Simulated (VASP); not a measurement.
# C (P6_3/mmc) in VASP: a series of runs

The runs below take C through single point, relaxation of cell and atoms, with PBE.

Everything below comes from runs of VASP 6.6.1. Logs are shortened: lines on timing, memory, paths and dates and some standing lists are left out, and cuts for length are marked.

## Step 1: The cell of the first run

It takes space group P6_3/mmc (No. 194, hexagonal). The conventional cell has a = 2.467 Å, b = 2.467 Å, c = 8.527 Å, α = 90.00°, β = 90.00°, γ = 120.00°. Within 1.9 Å of C (site symmetry -6m2) lie 3 C at 1.42 Å. Within 1.9 Å of C (site symmetry -6m2) lie 3 C at 1.42 Å.

## Step 2: Single point, PBE

The input, INCAR:

```
PREC     = Accurate       # precision mode
ENCUT    = 600            # plane-wave cutoff, eV
EDIFF    = 1E-6           # SCF threshold, eV
ISMEAR   = -1             # smearing method
SIGMA    = 0.01           # smearing width, eV
LREAL    = False          # projectors in reciprocal space
LASPH    = True           # aspherical terms in the spheres
NELM     = 120            # most SCF steps
ALGO     = Normal         # electronic algorithm
ISIF     = 2              # what is computed and relaxed
LWAVE    = False          # write WAVECAR
LCHARG   = False          # write CHGCAR
GGA      = PE             # functional
NBANDS   = 16             # bands
GGA_COMPAT= False
```

The input, KPOINTS:

```
regular mesh
0
Gamma
  15 15 4
```

The input, POSCAR:

```
C
1.0
    2.4665665061      0.0000000000      0.0000000000
   -1.2332832531      2.1361092544      0.0000000000
    0.0000000000      0.0000000000      8.5267424969
C
4
Direct
    1.0000000000      1.0000000000      0.2500000000
    0.0000000000      0.0000000000      0.7500000000
    0.3333333333      0.6666666667      0.2500000000
    0.6666666667      0.3333333333      0.7500000000
```

Potentials or basis: VASP PAW PBE potentials, release 64 (C).

Launch:

```
cat potpaw_PBE.64/C/POTCAR > POTCAR
mpirun -np 1 vasp_std > vasp.out
```

OUTCAR:

```text
PREC = Accurate
   ENCUT = 600
   EDIFF = 1E-6
   ISMEAR = -1
   LREAL = False
   LASPH = True
   NELM = 120
   ISIF = 2
   GGA = PE

 ion  position               nearest neighbor table
   1  0.000  0.000  0.250-   3 1.42   3 1.42   3 1.42
   2  0.000  0.000  0.750-   4 1.42   4 1.42   4 1.42
   3  0.333  0.667  0.250-   1 1.42   1 1.42   1 1.42
   4  0.667  0.333  0.750-   2 1.42   2 1.42   2 1.42

  LATTYP: Found a hexagonal cell.
 ALAT       =     2.4665665061
 C/A-ratio  =     3.4569278695

  Lattice vectors:

 A1 = (   2.4665665061,   0.0000000000,   0.0000000000)
 A2 = (  -1.2332832531,   2.1361092544,   0.0000000000)
 A3 = (   0.0000000000,   0.0000000000,   8.5267424969)

Analysis of symmetry for initial positions (statically):
=====================================================================
 Subroutine PRICEL returns:
 Original cell was already a primitive cell.

 Routine SETGRP: Setting up the symmetry group for a
 hexagonal supercell.

 Subroutine GETGRP returns: Found 24 space group operations
 (whereof 12 operations were pure point group operations)
 out of a pool of 24 trial point group operations.

The static configuration has the point symmetry D_3d.
 The point group associated with its full space group is D_6h.

Analysis of symmetry for dynamics (positions and initial velocities):
=====================================================================
 Subroutine PRICEL returns:
 Original cell was already a primitive cell.

 Routine SETGRP: Setting up the symmetry group for a
 hexagonal supercell.

 Subroutine GETGRP returns: Found 24 space group operations
 (whereof 12 operations were pure point group operations)
 out of a pool of 24 trial point group operations.

The dynamic configuration has the point symmetry D_3d.
 The point group associated with its full space group is D_6h.

 Subroutine INISYM returns: Found 24 space group operations
 (whereof 12 operations are pure point group operations),
 and found     1 'primitive' translations

----------------------------------------------------------------------------------------

                                     Primitive cell

  volume of cell :      44.9262

  direct lattice vectors                    reciprocal lattice vectors
     2.466566506  0.000000000  0.000000000     0.405421868  0.234070425  0.000000000
    -1.233283253  2.136109254  0.000000000     0.000000000  0.468140849  0.000000000
     0.000000000  0.000000000  8.526742497     0.000000000  0.000000000  0.117278081

  length of vectors
     2.466566506  2.466566506  8.526742497     0.468140849  0.468140849  0.117278081

  position of ions in fractional coordinates (direct lattice)
     0.000000000  0.000000000  0.250000000
     0.000000000  0.000000000  0.750000000
     0.333333333  0.666666667  0.250000000
     0.666666667  0.333333333  0.750000000

  ion indices of the primitive-cell ions
   primitive index   ion index
                 1           1
                 2           2
                 3           3
                 4           4

----------------------------------------------------------------------------------------

 KPOINTS: regular mesh

Automatic generation of k-mesh.
 Grid dimensions read from file:
 generate k-points for:   15   15    4

 Generating k-lattice:

  Cartesian coordinates                     Fractional coordinates (reciprocal lattice)
     0.027028125  0.015604695  0.000000000     0.066666667  0.000000000  0.000000000
     0.000000000  0.031209390  0.000000000     0.000000000  0.066666667  0.000000000
     0.000000000  0.000000000  0.029319520     0.000000000  0.000000000  0.250000000

  Length of vectors
     0.031209390  0.031209390  0.029319520

  Shift w.r.t. Gamma in fractional coordinates (k-lattice)
     0.000000000  0.000000000  0.000000000

 Subroutine IBZKPT returns following result:
 ===========================================

 Found     81 irreducible k-points:

 Following reciprocal coordinates:
            Coordinates               Weight
  0.000000  0.000000  0.000000      1.000000
  0.066667  0.000000  0.000000      6.000000
  0.133333  0.000000  0.000000      6.000000
  0.200000  0.000000  0.000000      6.000000
  0.266667  0.000000  0.000000      6.000000
  0.333333  0.000000  0.000000      6.000000
[... 16 lines left out ...]
  0.333333  0.200000  0.000000     12.000000
  0.400000  0.200000  0.000000      6.000000
 [... further k-points ...]
   k-points           NKPTS =     81   k-points in BZ     NKDIM =     81   number of bands    NBANDS=     16
   number of dos      NEDOS =    301   number of ions     NIONS =      4
   total plane-waves  NPLWV =  28000
   dimension x,y,z NGX =    20 NGY =   20 NGZ =   70
   dimension x,y,z NGXF=    40 NGYF=   40 NGZF=  140
   ions per type =               4
   NGX,Y,Z   is equivalent  to a cutoff of  13.48, 13.48, 13.65 a.u.
   NGXF,Y,Z  is equivalent  to a cutoff of  26.96, 26.96, 27.30 a.u.
 SYSTEM =  unknown system
   PREC   = accura    normal or accurate (medium, high low for compatibility)
   ISTART =      0    job   : 0-new  1-cont  2-samecut
   ICHARG =      2    charge: 1-file 2-atom 10-const
   ISPIN  =      1    spin polarized calculation?
   LNONCOLLINEAR =      F non collinear calculations
   LSORBIT =      F    spin-orbit coupling
   LASPH  =      T    aspherical Exc in radial PAW
   ENCUT  =  600.0 eV  44.10 Ry    6.64 a.u.   4.93  4.93 17.03*2*pi/ulx,y,z
   NELM   =    120;   NELMIN=  2; NELMDL= -5     # of ELM steps
   EDIFF  = 0.1E-05   stopping-criterion for ELM
   LREAL  =      F    real-space projection
   EDIFFG = 0.1E-04   stopping-criterion for IOM
   NSW    =      0    number of steps for IOM
   IBRION =     -1    ionic relax: 0-MD 1-quasi-New 2-CG
   NFREE  =      0    steps in history (QN), initial steepest desc. (CG)
   ISIF   =      2    stress and relaxation
   ISYM   =      2    0-nonsym 1-usesym 2-fastsym
   POTIM  = 0.5000    time-step for ionic-motion
   TEBEG  =    0.0;   TEEND  =   0.0 temperature during run
   PSTRESS=    0.0 pullay stress
   NELECT =      16.0000    total number of electrons
   NUPDOWN=      -1.0000    fix difference up-down
   EMIN   =  10.00;   EMAX   =-10.00  energy-range for DOS
   EFERMI =   0.00;   METHOD = LEGACY
   ISMEAR =    -1;   SIGMA  =   0.01  broadening in eV -4-tet -1-fermi 0-gaus
   EFERMI_NEDOS =   21; number of points for ismear=-14 and -15
   IALGO  =     38    algorithm
   IMIX   =      4    mixing-type and parameters
     AMIX     =   0.40;   BMIX     =  1.00
     AMIX_MAG =   1.60;   BMIX_MAG =  1.00
  volume/ion in A,a.u.               =      11.23        75.79
  Fermi-wavevector in a.u.,A,eV,Ry     =   1.160419  2.192875 18.321243  1.346573
  Thomas-Fermi vector in A             =   2.297002
   LORBIT       =      0    0 simple, 1 ext, 2 COOP (PROOUT), +10 PAW based schemes
   GGA     = PE    functional components
   LHFCALC =     F    Hartree Fock is set to
   AEXX    =    0.0000 exact exchange contribution
   IVDW    =     0    specifies the selected vdW correction
   LEPSILON=     F    determine dielectric tensor
   LRPA    =     F    only Hartree local field effects (RPA)
 non-spin polarized calculation
  energy-cutoff  :      600.00
  volume of cell :       44.93
 maximum number of plane-waves:      1530
 NGX is ok and might be reduce to    20

 number of electron      16.0000001 magnetization

 Free energy of the ion-electron system (eV)
  ---------------------------------------------------
  ext. energy  EPLUGINS =         0.00000000
  ---------------------------------------------------
  free energy    TOTEN  =       -36.91054194 eV

  energy without entropy =      -36.91023382  energy(sigma->0) =      -36.91038788

 E-fermi :   2.7907     XC(G=0):  -8.7215

 val. band max:        2.7902871754   @ k =   0.3333   0.3333   0.0000
 cond. band min:       2.7908432220   @ k =   0.3333   0.3333   0.2500
 fundamental gap:      0.0005560466
 Fermi energy:         2.7907365858

 k-point     1 :       0.0000    0.0000    0.0000
  band No.  band energies     occupation
      1     -16.7412      2.00000
      2     -16.7055      2.00000
      3      -5.0553      2.00000
      4      -4.5728      2.00000
      5      -0.2536      2.00000
      6      -0.2536      2.00000
[... 8 lines left out ...]
     15      13.2204      0.00000
     16      14.1945      0.00000

 k-point     2 :       0.0667    0.0000    0.0000
  band No.  band energies     occupation
      1     -16.6361      2.00000
      2     -16.6006      2.00000
      3      -4.9287      2.00000
      4      -4.4488      2.00000
      5      -0.6783      2.00000
      6      -0.6764      2.00000
[... 8 lines left out ...]
     15      13.3608      0.00000
     16      13.8287      0.00000

 k-point     3 :       0.1333    0.0000    0.0000
  band No.  band energies     occupation
      1     -16.3214      2.00000
      2     -16.2868      2.00000
      3      -4.5509      2.00000
      4      -4.0793      2.00000
      5      -1.8064      2.00000
      6      -1.8027      2.00000
[... 8 lines left out ...]
     15      12.8079      0.00000
     16      12.8572      0.00000

 k-point     4 :       0.2000    0.0000    0.0000
  band No.  band energies     occupation
      1     -15.7995      2.00000
      2     -15.7664      2.00000
      3      -3.9285      2.00000
      4      -3.4716      2.00000
      5      -3.3534      2.00000
      6      -3.3470      2.00000
[... 8 lines left out ...]
     15      14.3775      0.00000
     16      14.5821      0.00000

 k-point     5 :       0.2667    0.0000    0.0000
  band No.  band energies     occupation
      1     -15.0747      2.00000
      2     -15.0437      2.00000
      3      -5.0847      2.00000
      4      -5.0751      2.00000
      5      -3.0759      2.00000
      6      -2.6420      2.00000
[... 8 lines left out ...]
     15      15.2086      0.00000
     16      16.7259      0.00000

 k-point     6 :       0.3333    0.0000    0.0000
  band No.  band energies     occupation
      1     -14.1547      2.00000
      2     -14.1262      2.00000
      3      -6.8485      2.00000
      4      -6.8356      2.00000
      5      -2.9954      2.00000
      6      -2.9917      2.00000
[... 8 lines left out ...]
     15      16.2365      0.00000
     16      17.9703      0.00000
[... 267 lines left out ...]
 k-point    21 :       0.2000    0.2000    0.0000
  band No.  band energies     occupation
      1     -13.9540      2.00000
      2     -13.9260      2.00000
      3      -6.1550      2.00000
      4      -6.1494      2.00000
      5      -4.6756      2.00000
      6      -4.6713      2.00000
[... 8 lines left out ...]
     15      14.7333      0.00000
     16      14.7991      0.00000

 k-point    22 :       0.2667    0.2000    0.0000
  band No.  band energies     occupation
      1     -12.9588      2.00000
      2     -12.9334      2.00000
      3      -7.4378      2.00000
      4      -7.4278      2.00000
      5      -5.4949      2.00000
      6      -5.4880      2.00000
[... 8 lines left out ...]
     15      15.6282      0.00000
     16      15.8920      0.00000

 k-point    23 :       0.3333    0.2000    0.0000
  band No.  band energies     occupation
      1     -11.8153      2.00000
      2     -11.7934      2.00000
      3      -8.8615      2.00000
      4      -8.8473      2.00000
      5      -5.9222      2.00000
      6      -5.9132      2.00000
[... 8 lines left out ...]
     15      14.9911      0.00000
     16      15.6757      0.00000

 k-point    24 :       0.4000    0.2000    0.0000
  band No.  band energies     occupation
      1     -10.8849      2.00000
      2     -10.8741      2.00000
      3      -9.8922      2.00000
      4      -9.8847      2.00000
      5      -6.0552      2.00000
      6      -6.0457      2.00000
[... 8 lines left out ...]
     15      14.3033      0.00000
     16      14.5589      0.00000

 [... further k-points ...]

------------------------ aborting loop because EDIFF is reached ----------------------------------------

  FORCE on cell =-STRESS in cart. coord.  units (eV):
  Direction    XX          YY          ZZ          XY          YZ          ZX
  --------------------------------------------------------------------------------------
  -------------------------------------------------------------------------------------
  Total        0.0394930      0.0394930     -0.0643499     -0.0000000      0.0000000      0.0000000
  in kB        1.4084153      1.4084153     -2.2948765     -0.0000000      0.0000000      0.0000000
  external PRESSURE =       0.1739847 kB  Pullay stress =       0.0000000 kB

 VOLUME and BASIS-vectors are now :
 -----------------------------------------------------------------------------
  energy-cutoff  :      600.00
  volume of cell :       44.93
      direct lattice vectors                 reciprocal lattice vectors
     2.466566506  0.000000000  0.000000000     0.405421868  0.234070425  0.000000000
    -1.233283253  2.136109254  0.000000000     0.000000000  0.468140849  0.000000000
     0.000000000  0.000000000  8.526742497     0.000000000  0.000000000  0.117278081

 POSITION                                       TOTAL-FORCE (eV/Angst)
 -----------------------------------------------------------------------------------
      0.00000      0.00000      2.13169         0.000000     -0.000000     -0.000000
      0.00000      0.00000      6.39506        -0.000000      0.000000     -0.000000
     -0.00000      1.42407      2.13169        -0.000000      0.000000      0.000000
      1.23328      0.71204      6.39506         0.000000     -0.000000     -0.000000
 -----------------------------------------------------------------------------------
    total drift:                                0.000000      0.000000      0.000000

  FREE ENERGIE OF THE ION-ELECTRON SYSTEM (eV)
  ---------------------------------------------------
  free  energy   TOTEN  =       -36.9105419385 eV

  energy  without entropy=      -36.9102338234  energy(sigma->0) =      -36.91038788
```

Run time: 48 s. Hardware: 1 thread of Intel Xeon 8481C, shared host; peak memory 0.19 GiB.

What came out:

| Item | Value |
| --- | --- |
| Free energy | -36.9105 eV |
| Pressure | 0.0 GPa |
| Band gap on the k mesh | zero (filled and empty bands touch) |

Stress tensor (GPa, compression positive):
```
 0.14  0.00  0.00
 0.00  0.14  0.00
 0.00  0.00 -0.23
```

Levels at points of the mesh, in eV from the Fermi level:
| k point | band 6 | band 7 | band 8 | band 9 | band 10 | band 11 |
| --- | --- | --- | --- | --- | --- | --- |
| (0.00, 0.00, 0.00) | -3.04 | -3.04 | -3.04 | 3.09 | 6.40 | 8.30 |
| (0.00, 0.00, 0.50) | -3.04 | -3.04 | -3.04 | 4.35 | 4.35 | 8.30 |

Caveat: this functional lacks dispersion, which binds layers or chains, so the pressure and a relaxed spacing across them are unreliable.

(Continued in part 2 of 2.)

The gap in the log of VASP goes by the Fermi energy; the results here count the filled bands.